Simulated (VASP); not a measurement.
# B3Pd (P6mm) in VASP: relaxation of cell and atoms with PBE

Aim: the relaxation of cell and atoms of B3Pd with PBE.

All numbers are computed with VASP 6.6.1; they aren't measurements. Logs are shortened: lines on timing, memory, paths and dates and some standing lists are left out, and cuts for length are marked.

## (1) The cell of the first run

The structure is hexagonal, space group P6mm (No. 183). Conventional cell: a = 3.087 Å, b = 3.087 Å, c = 4.405 Å, α = 90.00°, β = 90.00°, γ = 120.00°. B (site symmetry 6mm) has 1 Pd at 1.83 Å and 6 B at 1.84 Å within 2.4 Å. B (site symmetry 3m) has 6 B at 1.78 to 1.84 Å and 3 Pd at 2.25 Å within 2.4 Å. Pd (site symmetry 6mm) has 7 B at 1.83 to 2.25 Å within 2.4 Å.

The cell was generated, and may not be a known phase.

## (2) Relaxation of cell and atoms, PBE

INCAR reads:

```
SYSTEM = B3Pd
PREC = Accurate
ENCUT = 500
EDIFF = 1E-7
ISMEAR = 0
SIGMA = 0.2
LREAL = .FALSE.
LASPH = .TRUE.
NELM = 120
ALGO = Normal
ISIF = 3
LWAVE = .FALSE.
LCHARG = .FALSE.
GGA = PE
IBRION = 2
NSW = 36
EDIFFG = -0.08
GGA_COMPAT = .FALSE.
NELMIN = 4
```

KPOINTS reads:

```
regular mesh
0
G
  7 7 5
  0 0 0
```

POSCAR reads:

```
B3Pd
1.0
    3.0874538000      0.0000000000      0.0000000000
   -1.5437269000      2.6738134200      0.0000000000
    0.0000000000      0.0000000000      4.4045216600
B Pd
3 1
Direct
    0.0000000000      0.0000000000      0.0948123400
    0.3333333300      0.6666666700      0.1979243500
    0.6666666700      0.3333333300      0.1979243500
    0.0000000000      0.0000000000      0.5108967300
```

Potentials or basis: VASP PAW PBE potentials, release 64 (B, Pd).

Started as:

```bash
> cat potpaw_PBE.64/B/POTCAR potpaw_PBE.64/Pd/POTCAR > POTCAR
> mpirun -np 1 vasp_std > vasp.out
```

OUTCAR:

```text
SYSTEM = B3Pd
   PREC = Accurate
   ENCUT = 500
   EDIFF = 1E-7
   ISMEAR = 0
   LREAL = .FALSE.
   LASPH = .TRUE.
   NELM = 120
   ISIF = 3
   GGA = PE
   IBRION = 2
   NSW = 36
   EDIFFG = -0.08
   NELMIN = 4

 ion  position               nearest neighbor table
   1  0.000  0.000  0.095-   4 1.83   3 1.84   2 1.84   2 1.84   3 1.84   3 1.84   2 1.84   4 2.57

   2  0.333  0.667  0.198-   3 1.78   3 1.78   3 1.78   1 1.84   1 1.84   1 1.84   4 2.25   4 2.25
                             4 2.25
   3  0.667  0.333  0.198-   2 1.78   2 1.78   2 1.78   1 1.84   1 1.84   1 1.84   4 2.25   4 2.25
                             4 2.25
   4  0.000  0.000  0.511-   1 1.83   2 2.25   3 2.25   2 2.25   3 2.25   3 2.25   2 2.25   1 2.57

  LATTYP: Found a hexagonal cell.
 ALAT       =     3.0874538000
 C/A-ratio  =     1.4265870667

  Lattice vectors:

 A1 = (   3.0874538000,   0.0000000000,   0.0000000000)
 A2 = (  -1.5437269000,   2.6738134200,   0.0000000000)
 A3 = (   0.0000000000,   0.0000000000,   4.4045216600)

Analysis of symmetry for initial positions (statically):
=====================================================================
 Subroutine PRICEL returns:
 Original cell was already a primitive cell.

 Routine SETGRP: Setting up the symmetry group for a
 hexagonal supercell.

 Subroutine GETGRP returns: Found 12 space group operations
 (whereof 12 operations were pure point group operations)
 out of a pool of 24 trial point group operations.

The static configuration has the point symmetry C_6v.

Analysis of symmetry for dynamics (positions and initial velocities):
=====================================================================
 Subroutine PRICEL returns:
 Original cell was already a primitive cell.

 Routine SETGRP: Setting up the symmetry group for a
 hexagonal supercell.

 Subroutine GETGRP returns: Found 12 space group operations
 (whereof 12 operations were pure point group operations)
 out of a pool of 24 trial point group operations.

The dynamic configuration has the point symmetry C_6v.

 Subroutine INISYM returns: Found 12 space group operations
 (whereof 12 operations are pure point group operations),
 and found     1 'primitive' translations

----------------------------------------------------------------------------------------

                                     Primitive cell

  volume of cell :      36.3605

  direct lattice vectors                    reciprocal lattice vectors
     3.087453800  0.000000000  0.000000000     0.323891486  0.186998837  0.000000000
    -1.543726900  2.673813420  0.000000000     0.000000000  0.373997674  0.000000000
     0.000000000  0.000000000  4.404521660     0.000000000  0.000000000  0.227039410

  length of vectors
     3.087453800  3.087453797  4.404521660     0.373997674  0.373997674  0.227039410

  position of ions in fractional coordinates (direct lattice)
     0.000000000  0.000000000  0.094812340
     0.333333330  0.666666670  0.197924350
     0.666666670  0.333333330  0.197924350
     0.000000000  0.000000000  0.510896730

  ion indices of the primitive-cell ions
   primitive index   ion index
                 1           1
                 2           2
                 3           3
                 4           4

----------------------------------------------------------------------------------------

 KPOINTS: regular mesh

Automatic generation of k-mesh.
 Grid dimensions read from file:
 generate k-points for:    7    7    5

 Generating k-lattice:

  Cartesian coordinates                     Fractional coordinates (reciprocal lattice)
     0.046270212  0.026714120  0.000000000     0.142857143  0.000000000  0.000000000
     0.000000000  0.053428239  0.000000000     0.000000000  0.142857143  0.000000000
     0.000000000  0.000000000  0.045407882     0.000000000  0.000000000  0.200000000

  Length of vectors
     0.053428239  0.053428239  0.045407882

  Shift w.r.t. Gamma in fractional coordinates (k-lattice)
     0.000000000  0.000000000  0.000000000

 Subroutine IBZKPT returns following result:
 ===========================================

 Found     24 irreducible k-points:

 Following reciprocal coordinates:
            Coordinates               Weight
  0.000000  0.000000  0.000000      1.000000
  0.142857 -0.000000  0.000000      6.000000
  0.285714 -0.000000  0.000000      6.000000
  0.428571  0.000000  0.000000      6.000000
  0.142857  0.142857  0.000000      6.000000
  0.285714  0.142857  0.000000     12.000000
[... 16 lines left out ...]
  0.428571  0.142857  0.400000     12.000000
  0.285714  0.285714  0.400000     12.000000
   k-points           NKPTS =     24   k-points in BZ     NKDIM =     24   number of bands    NBANDS=     13
   number of dos      NEDOS =    301   number of ions     NIONS =      4
   total plane-waves  NPLWV =  18432
   dimension x,y,z NGX =    24 NGY =   24 NGZ =   32
   dimension x,y,z NGXF=    48 NGYF=   48 NGZF=   64
   ions per type =               3   1
   NGX,Y,Z   is equivalent  to a cutoff of  12.92, 12.92, 12.08 a.u.
   NGXF,Y,Z  is equivalent  to a cutoff of  25.85, 25.85, 24.16 a.u.
 SYSTEM =  B3Pd
   PREC   = accura    normal or accurate (medium, high low for compatibility)
   ISTART =      0    job   : 0-new  1-cont  2-samecut
   ICHARG =      2    charge: 1-file 2-atom 10-const
   ISPIN  =      1    spin polarized calculation?
   LNONCOLLINEAR =      F non collinear calculations
   LSORBIT =      F    spin-orbit coupling
   LASPH  =      T    aspherical Exc in radial PAW
   ENCUT  =  500.0 eV  36.75 Ry    6.06 a.u.   5.63  5.63  8.03*2*pi/ulx,y,z
   NELM   =    120;   NELMIN=  4; NELMDL= -5     # of ELM steps
   EDIFF  = 0.1E-06   stopping-criterion for ELM
   LREAL  =      F    real-space projection
   EDIFFG = -.8E-01   stopping-criterion for IOM
   NSW    =     36    number of steps for IOM
   IBRION =      2    ionic relax: 0-MD 1-quasi-New 2-CG
   NFREE  =      1    steps in history (QN), initial steepest desc. (CG)
   ISIF   =      3    stress and relaxation
   ISYM   =      2    0-nonsym 1-usesym 2-fastsym
   POTIM  = 0.5000    time-step for ionic-motion
   TEBEG  =    0.0;   TEEND  =   0.0 temperature during run
   PSTRESS=    0.0 pullay stress
   NELECT =      19.0000    total number of electrons
   NUPDOWN=      -1.0000    fix difference up-down
   EMIN   =  10.00;   EMAX   =-10.00  energy-range for DOS
   EFERMI =   0.00;   METHOD = LEGACY
   ISMEAR =     0;   SIGMA  =   0.20  broadening in eV -4-tet -1-fermi 0-gaus
   EFERMI_NEDOS =   21; number of points for ismear=-14 and -15
   IALGO  =     38    algorithm
   IMIX   =      4    mixing-type and parameters
     AMIX     =   0.40;   BMIX     =  1.00
     AMIX_MAG =   1.60;   BMIX_MAG =  1.00
  volume/ion in A,a.u.               =       9.09        61.34
  Fermi-wavevector in a.u.,A,eV,Ry     =   1.318609  2.491809 23.656842  1.738729
  Thomas-Fermi vector in A             =   2.448566
   LORBIT       =      0    0 simple, 1 ext, 2 COOP (PROOUT), +10 PAW based schemes
   GGA     = PE    functional components
   LHFCALC =     F    Hartree Fock is set to
   AEXX    =    0.0000 exact exchange contribution
   IVDW    =     0    specifies the selected vdW correction
   LEPSILON=     F    determine dielectric tensor
   LRPA    =     F    only Hartree local field effects (RPA)
 conjugate gradient relaxation of ions
 non-spin polarized calculation
 Gauss-broadening in eV      SIGMA  =   0.20
  energy-cutoff  :      500.00
  volume of cell :       36.36
 maximum number of plane-waves:       940
 NGX is ok and might be reduce to    24

--------------------------------------- Ionic step        1  -------------------------------------------

 number of electron      19.0000002 magnetization

 Free energy of the ion-electron system (eV)
  ---------------------------------------------------
  ext. energy  EPLUGINS =         0.00000000
  ---------------------------------------------------
  free energy    TOTEN  =       -21.79717704 eV

  energy without entropy =      -21.78091511  energy(sigma->0) =      -21.78904608

------------------------ aborting loop because EDIFF is reached ----------------------------------------

  FORCE on cell =-STRESS in cart. coord.  units (eV):
  Direction    XX          YY          ZZ          XY          YZ          ZX
  --------------------------------------------------------------------------------------
  -------------------------------------------------------------------------------------
  Total        2.4925339      2.4925339     13.9752088      0.0000000     -0.0000000     -0.0000000
  in kB      109.8300908    109.8300905    615.7984207      0.0000000     -0.0000000     -0.0000000
  external PRESSURE =     278.4862006 kB  Pullay stress =       0.0000000 kB
[... 95 lines left out ...]
  FREE ENERGIE OF THE ION-ELECTRON SYSTEM (eV)
  ---------------------------------------------------
  free  energy   TOTEN  =       -23.1475127645 eV

  energy  without entropy=      -23.1182522056  energy(sigma->0) =      -23.13288249

[... ionic steps 4 to 13 ...]

--------------------------------------- Ionic step       14  -------------------------------------------

 number of electron      19.0000000 magnetization

------------------------ aborting loop because EDIFF is reached ----------------------------------------

  FORCE on cell =-STRESS in cart. coord.  units (eV):
  Direction    XX          YY          ZZ          XY          YZ          ZX
  --------------------------------------------------------------------------------------
  -------------------------------------------------------------------------------------
  Total       -0.0307840     -0.0307840     -0.0739274      0.0000000     -0.0000000      0.0000000
  in kB       -1.3394194     -1.3394194     -3.2166002      0.0000000     -0.0000000      0.0000000
  external PRESSURE =      -1.9651463 kB  Pullay stress =       0.0000000 kB
[... 61 lines left out ...]
  energy  without entropy=      -23.7482001759  energy(sigma->0) =      -23.75807353

--------------------------------------- Ionic step       16  -------------------------------------------

 number of electron      19.0000000 magnetization

 Free energy of the ion-electron system (eV)
  ---------------------------------------------------
  ext. energy  EPLUGINS =         0.00000000
  ---------------------------------------------------
  free energy    TOTEN  =       -23.76841163 eV

  energy without entropy =      -23.74838029  energy(sigma->0) =      -23.75839596

 E-fermi :   8.4620     XC(G=0): -12.2811

 val. band max:        8.3174298729   @ k =   0.2857   0.1429   0.0000
 cond. band min:       8.4635185754   @ k =   0.4286   0.1429   0.0000
 fundamental gap:      0.1460887025
 Fermi energy:         8.4619681594

 k-point     1 :       0.0000    0.0000    0.0000
  band No.  band energies     occupation
      1      -7.9735      2.00000
      2       0.1513      2.00000
      3       3.1395      2.00000
      4       4.1499      2.00000
      5       5.4094      2.00000
      6       5.4094      2.00000
      7       6.3678      2.00000
      8       6.3678      2.00000
      9       7.0499      2.00000
     10       7.0499      2.00000
     11       8.8230      0.01068
     12       8.8230      0.01068
     13      15.8873      0.00000
[... 397 lines left out ...]
  FREE ENERGIE OF THE ION-ELECTRON SYSTEM (eV)
  ---------------------------------------------------
  free  energy   TOTEN  =       -23.7684116263 eV

  energy  without entropy=      -23.7483802879  energy(sigma->0) =      -23.75839596

 reached required accuracy - stopping structural energy minimisation
```

Run time: 3.5 min. Hardware: 1 thread of Intel Xeon 8259CL, shared host; peak memory 0.16 GiB.

Results:

```
Free energy                           : -23.7684 eV
Relaxed volume                        : 9.19 Å³/atom
Relaxed cell                          : a = 2.892 Å, b = 2.892 Å, c = 5.075 Å, α = 90.00°, β = 90.00°, γ = 120.00°
Space group after relaxing (to 0.1 Å) : P6mm (No. 183)
Energy gained by relaxing             : 492.8 meV/atom
Ionic steps                           : 16
Pressure after relaxing               : 0.3 GPa
Largest force after relaxing          : 0.047 eV/Å
Band gap on the k mesh                : zero (an odd number of electrons rules out a gap without spin polarisation)
```

Forces on the atoms (eV/Å):
```
B    0.000  0.000  0.016
B    0.000  0.000 -0.031
B    0.000  0.000 -0.031
Pd   0.000  0.000  0.047
```

The path:
```csv
step,energy change (eV),largest force (eV/Å),pressure (GPa),volume (Å³)
1,0.0000,8.5449,27.85,36.36
2,-0.8818,0.6031,-27.36,45.08
3,-1.3503,0.5903,-15.62,40.26
4,-1.3556,0.6177,-14.80,40.10
5,-1.3610,0.7286,-12.27,39.63
6,-1.6271,1.1325,1.91,36.31
7,-1.6390,1.2629,6.26,35.56
8,-1.8144,0.9939,5.81,35.38
9,-1.8293,1.6040,14.51,34.89
10,-1.9114,0.3307,7.84,35.19
11,-1.9179,0.1618,9.20,35.12
12,-1.9457,0.1258,-6.21,38.06
13,-1.9687,0.0489,-0.57,36.84
14,-1.9708,0.1002,-0.20,36.82
15,-1.9708,0.0996,-0.20,36.82
16,-1.9712,0.0466,0.30,36.76
```

Final structure:
```xyz
4
Lattice="2.8920 0.0000 0.0000 -1.4460 2.5045 0.0000 0.0000 0.0000 5.0748" Properties=species:S:1:pos:R:3 pbc="T T T"
B     0.0000    0.0000    0.0362
B     0.0000    1.6697    0.9952
B     1.4460    0.8348    0.9952
Pd    0.0000    0.0000    3.0561
```

Levels at points of the mesh, in eV from the Fermi level:
```tsv
k point	band 7	band 8	band 9	band 10	band 11	band 12	band 13
(0.00, 0.00, 0.00)	-2.09	-2.09	-1.41	-1.41	0.36	0.36	7.43
```

Caveat: a cell axis changed by over 15 % at a fixed basis, so the end point is rough; an odd number of electrons without spin polarisation forces a metal; a magnetic or distorted state may lie lower; the relaxation stopped at a loose force limit of 0.08 eV/Å, so its end isn't a converged minimum.

The gap in the log of VASP goes by the Fermi energy; the results here count the filled bands.